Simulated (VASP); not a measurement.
A run of VASP 6.6.1:

The input INCAR:

```
PREC = Accurate
ENCUT = 520
EDIFF = 1E-6
ISMEAR = 0
SIGMA = 0.04
LREAL = F
LASPH = T
NELM = 120
ALGO = Normal
ISIF = 2
LWAVE = F
LCHARG = T
LDIPOL = T
IDIPOL = 3
DIPOL = 0.5 0.5 0.646
GGA = PE
IVDW = 12
LELF = T
LVHAR = T
LVACPOTAV = T
NBANDS = 26
GGA_COMPAT = F
NELMDL = -8
```

File KPOINTS:

```
Automatic mesh
0
Gamma
  6 6 1
```

File POSCAR:

```
SiC
1.0
    0.0000000281      6.1825490789      0.0000000000
   -5.3542445765     -3.0912745151      0.0000000000
    0.0000000000      0.0000000000     21.1000000000
Si C
4 4
Direct
    0.1666666667      0.3333333333      0.6447355722
    0.1648411038      0.8316632625      0.6447106953
    0.6654987316      0.3328197883      0.6457636494
    0.6650154015      0.8334873858      0.6447366180
    0.3321518512      0.1649536385      0.6463075018
    0.3321833396      0.6661692906      0.6458704207
    0.8333778575      0.1673537052      0.6463379629
    0.8309756319      0.6661585651      0.6463134678
```

Potentials or basis: VASP PAW PBE potentials, release 64 (Si, C).

The run is started by

```sh
$ cat potpaw_PBE.64/Si/POTCAR potpaw_PBE.64/C/POTCAR > POTCAR
$ mpirun -np 1 vasp_std > vasp.out
```

Hardware: 1 thread of Oxide Virtual Turin-like Processor, with other jobs on the host.

Task: Estimate the wall time of this run.

Result: It took 15 min on 1 thread of Oxide Virtual Turin-like Processor, on a shared host, peak memory 0.82 GiB. Counts: scf iterations 27, k points 20.
